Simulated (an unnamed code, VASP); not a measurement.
KTaO3 in VASP and in the unnamed code

```
K Ta O
1.0
     3.93566    0.00000    0.00000
     0.00000    3.93566    0.00000
     0.00000    0.00000    3.93566
K Ta O
1 1 3
Direct
  0.50000 0.50000 0.50000
  0.00000 0.00000 0.00000
  0.50000 0.00000 0.00000
  0.00000 0.50000 0.00000
  0.00000 0.00000 0.50000
```

Alike in both runs: task relaxation of the atoms; functional r2SCAN; k mesh 8 × 8 × 8; occupations fermi-dirac, width 0.02 eV; no spin polarisation.

|  | VASP | unnamed code |
| --- | --- | --- |
| version | VASP 6.6.1 | unnamed code |
| potentials or method | VASP PAW PBE potentials, release 64 (K_sv, Ta_pv, O) | PAW plane waves |
| plane-wave cutoff (eV) | 520 | 500 |
| valence electrons in the cell | 38 | 40 |

|  | VASP | unnamed code | unnamed code less VASP |
| --- | --- | --- | --- |
| gap on the k mesh at the Fermi level, each at its own relaxed structure (eV) | 2.70 | 2.75 | +0.047 |

VASP's potentials were made for PBE, not for r2SCAN. VASP's potentials hold 38 valence electrons a cell and the unnamed code's 40, so a difference there can come from the potentials and not from the codes. The unnamed code's warnings: stress scf threshold loose.

Neither program's run includes spin-orbit coupling. Noted on VASP's run: the relaxation stopped at its first step, so nothing moved.

Cost of the runs:

- unnamed code: 12 s of wall time on 2 threads of an Arm Neoverse V1, started by `dft run input.yaml --threads 2 --pin off --max-ram 5632MiB --backend cpu --events-out ev --progress --plain --runs-dir out`.

Each run was timed once on a shared host, so it is rough. The unnamed code's time covers its whole relaxation. The unnamed code was a development build. These times show the scale of the cost.
